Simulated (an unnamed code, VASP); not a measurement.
Two plane-wave programs on Al4Mo7W5

INCAR

```
  ALGO = Normal
  EDIFF = 1E-7
  EDIFFG = -0.04
  ENCUT = 600
  GGA = PE
  IBRION = 2
  ISIF = 3
  ISMEAR = 0
  ISYM = 0
  LASPH = True
  LCHARG = False
  LREAL = Auto
  LWAVE = False
  NELM = 80
  NSW = 45
  PREC = Accurate
  SIGMA = 0.1
```

Contents of KPOINTS:

```
k-points
0
Gamma
  3 3 3
```

POSCAR

```
Al4Mo7W5
1.0
    6.2983454951     -0.0014405310      0.0065801212
   -0.0014405310      6.3108516799     -0.0005581924
    0.0065801212     -0.0005581924      6.3303091716
Al Mo W
4 7 5
Direct
    0.0001995375      0.9977982655      0.0017376136
    0.0007077858      0.5014964451      0.4994115317
    0.2489672582      0.7497172829      0.2498368736
    0.7521673886      0.7498864462      0.7513550937
    0.4991116760      0.0051842649      0.0008825190
    0.2558117910      0.2488684751      0.2502936806
    0.5007813170      0.5009063414      0.0004451535
    0.5002971409      0.9968696352      0.5010826658
    0.7514619969      0.2491947321      0.2513559961
    0.2479697337      0.2486294519      0.7497485833
    0.7425301803      0.7496310808      0.2509128482
    0.0002680343      0.4905887865      0.0006740238
    0.0001802483      0.0080310277      0.5002346710
    0.4993189431      0.4931389730      0.5001694634
    0.7439220809      0.2488969662      0.7510242942
    0.2589447210      0.7490808429      0.7510472932
```

Input for the unnamed code:

```yaml
crystal:
  lattice:
    - [6.2983454951, -0.001440531, 0.0065801212]
    - [-0.001440531, 6.3108516799, -0.0005581924]
    - [0.0065801212, -0.0005581924, 6.3303091716]
  atoms:
    - { symbol: Al, position: [0.0001995375, 0.9977982655, 0.0017376136] }
    - { symbol: Al, position: [0.0007077858, 0.5014964451, 0.4994115317] }
    - { symbol: Al, position: [0.2489672582, 0.7497172829, 0.2498368736] }
    - { symbol: Al, position: [0.7521673886, 0.7498864462, 0.7513550937] }
    - { symbol: Mo, position: [0.499111676, 0.0051842649, 0.000882519] }
    - { symbol: Mo, position: [0.255811791, 0.2488684751, 0.2502936806] }
    - { symbol: Mo, position: [0.500781317, 0.5009063414, 0.0004451535] }
    - { symbol: Mo, position: [0.5002971409, 0.9968696352, 0.5010826658] }
    - { symbol: Mo, position: [0.7514619969, 0.2491947321, 0.2513559961] }
    - { symbol: Mo, position: [0.2479697337, 0.2486294519, 0.7497485833] }
    - { symbol: Mo, position: [0.7425301803, 0.7496310808, 0.2509128482] }
    - { symbol: W, position: [0.0002680343, 0.4905887865, 0.0006740238] }
    - { symbol: W, position: [0.0001802483, 0.0080310277, 0.500234671] }
    - { symbol: W, position: [0.4993189431, 0.493138973, 0.5001694634] }
    - { symbol: W, position: [0.7439220809, 0.2488969662, 0.7510242942] }
    - { symbol: W, position: [0.258944721, 0.7490808429, 0.7510472932] }
  symmetry: { detect: false }
basis:
  ecutwfc: 420
kpoints:
  mp_grid: { grid: [3, 3, 3] }
hamiltonian:
  xc: pbe
scf:
  occupations: { method: gaussian, width: 0.1 }
  lower_state_search: "off"
output:
  forces: true
  stress: true
  eigenvalues: true
relax:
  adjacent_minimum: "off"
  f_tol: 0.04
  max_steps: 25
  cell: { stress_tol: 0.3 }
```

Alike in both runs: task relaxation of cell and atoms; functional PBE; k mesh 3 × 3 × 3; occupations gaussian, width 0.1 eV; no spin polarisation.

```csv
,VASP,unnamed code
version,VASP 6.6.1,unnamed code
potentials or method,"VASP PAW PBE potentials, release 64 (Al, Mo_sv, W_sv)","scalar-relativistic, plane waves, PAW"
plane-wave cutoff (eV),600,420
valence electrons in the cell,180,180
```

|  | VASP | unnamed code | unnamed code less VASP |
| --- | --- | --- | --- |
| gap on the k mesh at the Fermi level, each at its own relaxed structure (eV) | 0.08 | 0.08 | -0.002 |
| relaxed volume (Å³/atom) | 15.74 | 15.71 | -0.028 |
| relaxed length of the cell vector where the two differ most in proportion (Å) | 6.318 | 6.313 | -0.0047 |

Spin-orbit coupling is off throughout.

Time and hardware:

- unnamed code: 96 s of wall time on 4 threads of an Intel Xeon at 2.5 GHz (Skylake/Cascade Lake), started by `dft run input.yaml --threads 4 --pin off --max-ram 9216MiB --backend cpu --events-out ev --progress --plain --runs-dir out`.

Each run was timed once on a shared host, so it is rough. The unnamed code's time covers its whole relaxation, of 4 steps. The unnamed code was a development build.
